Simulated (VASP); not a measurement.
# WS2 (P-6m2) in VASP: a series of runs, part 2 of 2

VASP 6.6.1. The steps go on from the part before.

### Step 3. Relaxation of cell and atoms, PBE+D3(BJ)

This run uses another cell than the first one, of 19.87 Å³/atom.

The input, INCAR:

```
PREC = Accurate ; ENCUT = 600
EDIFF = 1E-6 ; ISMEAR = 0
SIGMA = 0.02 ; LREAL = F
LASPH = T ; NELM = 100
ALGO = Normal ; ISIF = 3
LWAVE = F ; LCHARG = F
GGA = PE ; IVDW = 12
IBRION = 2 ; NSW = 80
EDIFFG = -0.01
```

The input, KPOINTS:

```
Automatic mesh
0
Gamma
  12 12 4
```

The input, POSCAR:

```
WS2
1.0
    3.1953228508      0.0000000000      0.0000000000
   -1.5976614254      2.7672307621      0.0000000000
    0.0000000000      0.0000000000      6.7420826715
W S
1 2
Direct
    0.0000000000      0.0000000000      0.0000000000
    0.3333333333      0.6666666667      0.2357701862
    0.3333333333      0.6666666667      0.7642298138
```

Potentials or basis: VASP PAW PBE potentials, release 64 (W_sv, S).

Run with:

```console
$ cat potpaw_PBE.64/W_sv/POTCAR potpaw_PBE.64/S/POTCAR > POTCAR
$ mpirun -np 1 vasp_std > vasp.out
```

OUTCAR:

```text
PREC = Accurate
   ENCUT = 600
   EDIFF = 1E-6
   ISMEAR = 0
   LREAL = F
   LASPH = T
   NELM = 100
   ISIF = 3
   GGA = PE
   IVDW = 12
   IBRION = 2
   NSW = 80
   EDIFFG = -0.01
 IVDW          = 12

 ion  position               nearest neighbor table
   1  0.000  0.000  0.000-   2 2.44   3 2.44   2 2.44   3 2.44   2 2.44   3 2.44
   2  0.333  0.667  0.236-   1 2.44   1 2.44   1 2.44
   3  0.333  0.667  0.764-   1 2.44   1 2.44   1 2.44

  LATTYP: Found a hexagonal cell.
 ALAT       =     3.1953228508
 C/A-ratio  =     2.1099848079

  Lattice vectors:

 A1 = (   3.1953228508,   0.0000000000,   0.0000000000)
 A2 = (  -1.5976614254,   2.7672307621,   0.0000000000)
 A3 = (   0.0000000000,   0.0000000000,   6.7420826715)

Analysis of symmetry for initial positions (statically):
=====================================================================
 Subroutine PRICEL returns:
 Original cell was already a primitive cell.

 Routine SETGRP: Setting up the symmetry group for a
 hexagonal supercell.

 Subroutine GETGRP returns: Found 12 space group operations
 (whereof 12 operations were pure point group operations)
 out of a pool of 24 trial point group operations.

The static configuration has the point symmetry D_3h.

Analysis of symmetry for dynamics (positions and initial velocities):
=====================================================================
 Subroutine PRICEL returns:
 Original cell was already a primitive cell.

 Routine SETGRP: Setting up the symmetry group for a
 hexagonal supercell.

 Subroutine GETGRP returns: Found 12 space group operations
 (whereof 12 operations were pure point group operations)
 out of a pool of 24 trial point group operations.

The dynamic configuration has the point symmetry D_3h.

 Subroutine INISYM returns: Found 12 space group operations
 (whereof 12 operations are pure point group operations),
 and found     1 'primitive' translations

----------------------------------------------------------------------------------------

                                     Primitive cell

  volume of cell :      59.6148

  direct lattice vectors                    reciprocal lattice vectors
     3.195322851  0.000000000  0.000000000     0.312957421  0.180686052  0.000000000
    -1.597661425  2.767230762  0.000000000     0.000000000  0.361372103  0.000000000
     0.000000000  0.000000000  6.742082672     0.000000000  0.000000000  0.148322121

  length of vectors
     3.195322851  3.195322851  6.742082672     0.361372103  0.361372103  0.148322121

  position of ions in fractional coordinates (direct lattice)
     0.000000000  0.000000000  0.000000000
     0.333333333  0.666666667  0.235770186
     0.333333333  0.666666667  0.764229814

  ion indices of the primitive-cell ions
   primitive index   ion index
                 1           1
                 2           2
                 3           3

----------------------------------------------------------------------------------------

 KPOINTS: Automatic mesh

Automatic generation of k-mesh.
 Grid dimensions read from file:
 generate k-points for:   12   12    4

 Generating k-lattice:

  Cartesian coordinates                     Fractional coordinates (reciprocal lattice)
     0.026079785  0.015057171  0.000000000     0.083333333 -0.000000000  0.000000000
     0.000000000  0.030114342  0.000000000     0.000000000  0.083333333  0.000000000
     0.000000000  0.000000000  0.037080530     0.000000000  0.000000000  0.250000000

  Length of vectors
     0.030114342  0.030114342  0.037080530

  Shift w.r.t. Gamma in fractional coordinates (k-lattice)
     0.000000000  0.000000000  0.000000000

 Subroutine IBZKPT returns following result:
 ===========================================

 Found     57 irreducible k-points:

 Following reciprocal coordinates:
            Coordinates               Weight
  0.000000  0.000000  0.000000      1.000000
  0.083333 -0.000000  0.000000      6.000000
  0.166667  0.000000  0.000000      6.000000
  0.250000 -0.000000  0.000000      6.000000
  0.333333  0.000000  0.000000      6.000000
  0.416667 -0.000000  0.000000      6.000000
[... 16 lines left out ...]
  0.250000 -0.000000  0.250000     12.000000
  0.333333  0.000000  0.250000     12.000000
 [... further k-points ...]
   k-points           NKPTS =     57   k-points in BZ     NKDIM =     57   number of bands    NBANDS=     17
   number of dos      NEDOS =    301   number of ions     NIONS =      3
   total plane-waves  NPLWV =  42336
   dimension x,y,z NGX =    28 NGY =   28 NGZ =   54
   dimension x,y,z NGXF=    56 NGYF=   56 NGZF=  108
   ions per type =               1   2
   NGX,Y,Z   is equivalent  to a cutoff of  14.57, 14.57, 13.32 a.u.
   NGXF,Y,Z  is equivalent  to a cutoff of  29.14, 29.14, 26.63 a.u.
 SYSTEM =  unknown system
   PREC   = accura    normal or accurate (medium, high low for compatibility)
   ISTART =      0    job   : 0-new  1-cont  2-samecut
   ICHARG =      2    charge: 1-file 2-atom 10-const
   ISPIN  =      1    spin polarized calculation?
   LNONCOLLINEAR =      F non collinear calculations
   LSORBIT =      F    spin-orbit coupling
   LASPH  =      T    aspherical Exc in radial PAW
   ENCUT  =  600.0 eV  44.10 Ry    6.64 a.u.   6.38  6.38 13.47*2*pi/ulx,y,z
   NELM   =    100;   NELMIN=  2; NELMDL= -5     # of ELM steps
   EDIFF  = 0.1E-05   stopping-criterion for ELM
   LREAL  =      F    real-space projection
   EDIFFG = -.1E-01   stopping-criterion for IOM
   NSW    =     80    number of steps for IOM
   IBRION =      2    ionic relax: 0-MD 1-quasi-New 2-CG
   NFREE  =      1    steps in history (QN), initial steepest desc. (CG)
   ISIF   =      3    stress and relaxation
   ISYM   =      2    0-nonsym 1-usesym 2-fastsym
   POTIM  = 0.5000    time-step for ionic-motion
   TEBEG  =    0.0;   TEEND  =   0.0 temperature during run
   PSTRESS=    0.0 pullay stress
   NELECT =      26.0000    total number of electrons
   NUPDOWN=      -1.0000    fix difference up-down
   EMIN   =  10.00;   EMAX   =-10.00  energy-range for DOS
   EFERMI =   0.00;   METHOD = LEGACY
   ISMEAR =     0;   SIGMA  =   0.02  broadening in eV -4-tet -1-fermi 0-gaus
   EFERMI_NEDOS =   21; number of points for ismear=-14 and -15
   IALGO  =     38    algorithm
   IMIX   =      4    mixing-type and parameters
     AMIX     =   0.40;   BMIX     =  1.00
     AMIX_MAG =   1.60;   BMIX_MAG =  1.00
  volume/ion in A,a.u.               =      19.87       134.10
  Fermi-wavevector in a.u.,A,eV,Ry     =   1.241503  2.346101 20.971074  1.541330
  Thomas-Fermi vector in A             =   2.375898
   LORBIT       =      0    0 simple, 1 ext, 2 COOP (PROOUT), +10 PAW based schemes
   GGA     = PE    functional components
   LHFCALC =     F    Hartree Fock is set to
   AEXX    =    0.0000 exact exchange contribution
   IVDW    =    12    specifies the selected vdW correction
   LEPSILON=     F    determine dielectric tensor
   LRPA    =     F    only Hartree local field effects (RPA)
 conjugate gradient relaxation of ions
 non-spin polarized calculation
 Gauss-broadening in eV      SIGMA  =   0.02
  energy-cutoff  :      600.00
  volume of cell :       59.61
 maximum number of plane-waves:      2016
 NGX is ok and might be reduce to    28
   NGX = 13   NGY = 13   NGZ = 27

--------------------------------------- Ionic step        1  -------------------------------------------

 number of electron      25.9999998 magnetization

 Free energy of the ion-electron system (eV)
  ---------------------------------------------------
  ext. energy  EPLUGINS =         0.00000000
  ---------------------------------------------------
  free energy    TOTEN  =       -23.63429875 eV

  energy without entropy =      -23.63429875  energy(sigma->0) =      -23.63429875

------------------------ aborting loop because EDIFF is reached ----------------------------------------

 Edisp (eV)   -1.13716

 E8    (eV) :    -0.4777
[... 108 lines left out ...]
  FREE ENERGIE OF THE ION-ELECTRON SYSTEM (eV)
  ---------------------------------------------------
  free  energy   TOTEN  =       -24.8019016427 eV

  energy  without entropy=      -24.8019016427  energy(sigma->0) =      -24.80190164

[... ionic steps 4 to 11 ...]

--------------------------------------- Ionic step       12  -------------------------------------------

 number of electron      26.0000000 magnetization

------------------------ aborting loop because EDIFF is reached ----------------------------------------
[... 77 lines left out ...]
--------------------------------------- Ionic step       14  -------------------------------------------

 number of electron      26.0000001 magnetization

 Free energy of the ion-electron system (eV)
  ---------------------------------------------------
  ext. energy  EPLUGINS =         0.00000000
  ---------------------------------------------------
  free energy    TOTEN  =       -23.62028442 eV

  energy without entropy =      -23.62028442  energy(sigma->0) =      -23.62028442

 E-fermi :   6.5856     XC(G=0): -10.3809

 val. band max:        6.3720350752   @ k =   0.0000   0.0000   0.5000
 cond. band min:       7.6542500762   @ k =   0.1667   0.1667   0.0000
 fundamental gap:      1.2822150010
 Fermi energy:         6.5856314544

 k-point     1 :       0.0000    0.0000    0.0000
  band No.  band energies     occupation
      1     -68.0269      2.00000
      2     -32.2858      2.00000
      3     -32.1035      2.00000
      4     -32.1035      2.00000
      5      -8.9300      2.00000
      6      -7.1598      2.00000
[... 457 lines left out ...]
      4     -32.1678      2.00000
      5      -7.3610      2.00000
      6      -6.6867      2.00000
[... 9 lines left out ...]
     16       9.7600      0.00000
     17      10.4838      0.00000

 [... further k-points ...]

------------------------ aborting loop because EDIFF is reached ----------------------------------------

 Edisp (eV)   -1.18344

 E8    (eV) :    -0.4970
[... 26 lines left out ...]
  FREE ENERGIE OF THE ION-ELECTRON SYSTEM (eV)
  ---------------------------------------------------
  free  energy   TOTEN  =       -24.8037211462 eV

  energy  without entropy=      -24.8037211462  energy(sigma->0) =      -24.80372115

 reached required accuracy - stopping structural energy minimisation
```

Wall time 3.6 min (1 thread of Intel Xeon 6975P-C (Granite Rapids), shared host); peak memory 0.25 GiB.

Results:

| Quantity | Value |
| --- | --- |
| Free energy | -24.8037 eV |
| Relaxed volume | 19.11 Å³/atom |
| Relaxed cell | a = 3.155 Å, b = 3.155 Å, c = 6.650 Å, α = 90.00°, β = 90.00°, γ = 120.00° |
| Space group after relaxing (to 0.1 Å) | P-6m2 (No. 187) |
| Energy gained by relaxing | 10.8 meV/atom |
| Ionic steps | 14 |
| Pressure after relaxing | 0.0 GPa |
| Band gap on the k mesh | 1.28 eV (least direct gap 1.89 eV) |
| Dispersion energy per atom | -0.394 eV |

The path:
| step | energy change (eV) | largest force (eV/Å) | pressure (GPa) | volume (Å³) |
| --- | --- | --- | --- | --- |
| 1 | 0.0000 | 0.5200 | -4.90 | 59.61 |
| 2 | 0.1224 | 1.7028 | 12.46 | 54.52 |
| 3 | -0.0304 | 0.0952 | -0.29 | 57.97 |
| 4 | -0.0305 | 0.1096 | -0.18 | 57.94 |
| 5 | -0.0319 | 0.0164 | -0.03 | 57.70 |
| 6 | -0.0319 | 0.0219 | -0.02 | 57.72 |
| 7 | -0.0319 | 0.0244 | -0.03 | 57.72 |
| 8 | -0.0319 | 0.0176 | -0.07 | 57.69 |
| 9 | -0.0321 | 0.0016 | -0.18 | 57.61 |
| 10 | -0.0321 | 0.0385 | -0.32 | 57.44 |
| 11 | -0.0322 | 0.0262 | -0.26 | 57.49 |
| 12 | -0.0322 | 0.0219 | -0.23 | 57.46 |
| 13 | -0.0323 | 0.0064 | -0.08 | 57.37 |
| 14 | -0.0323 | 0.0013 | -0.04 | 57.34 |

Final structure:
```xyz
3
Lattice="3.1553 0.0000 0.0000 -1.5776 2.7325 0.0000 0.0000 0.0000 6.6504" Properties=species:S:1:pos:R:3 pbc="T T T"
W     0.0000    0.0000    0.0000
S     0.0000    1.8217    1.5753
S     0.0000    1.8217    5.0751
```

Caveat: spin-orbit coupling is left out, which moves the levels of the heavy elements. A k mesh can miss the band edges.
